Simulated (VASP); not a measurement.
RbNaF2, 4 atoms in the cell. Symmetry: R-3m, No. 166, trigonal system. Conventional cell: a = 3.574 Å, b = 3.574 Å, c = 18.205 Å, α = 90.00°, β = 90.00°, γ = 120.00°. Within 3.2 Å of Na (site symmetry -3m) lie 6 F at 2.40 Å. Rb (site symmetry -3m) has 6 F at 2.74 Å and 6 Rb at 3.57 Å and 6 Na at 3.67 Å within 3.7 Å. Within 3.3 Å of F (site symmetry 3m) lie 3 Na at 2.40 Å and 3 Rb at 2.74 Å and 3 F at 3.22 Å. 

```yaml
Program: VASP 6.6.1
Task: single point
Functional: r2SCAN
Potentials_or_basis: VASP PAW PBE potentials, release 64 (Na_pv, Rb_sv, F)
Cutoff: 660 eV
k_mesh: 4 × 4 × 4
Occupations: gaussian, width 0.01 eV
Spin: no spin polarisation
Dipole_correction: no
Further_INCAR_settings: ALGO = Normal; EDIFF = 1e-06; NBANDS = 23
```

Potentials or basis: VASP PAW PBE potentials, release 64 (Na_pv, Rb_sv, F).

Launch:

```console
$ cat potpaw_PBE.64/Na_pv/POTCAR potpaw_PBE.64/Rb_sv/POTCAR potpaw_PBE.64/F/POTCAR > POTCAR
$ cp INCAR.step1 INCAR
$ mpirun -np 1 vasp_std > vasp.out
$ cp INCAR.step2 INCAR
$ mpirun -np 1 vasp_std > vasp.out
```

Hardware: 1 thread of Intel Xeon 8481C (shared host).

Estimate the wall time of this run.

Run time: 6 min on 1 thread of Intel Xeon 8481C (shared host), peak memory 0.44 GiB. Counts: k points 13.
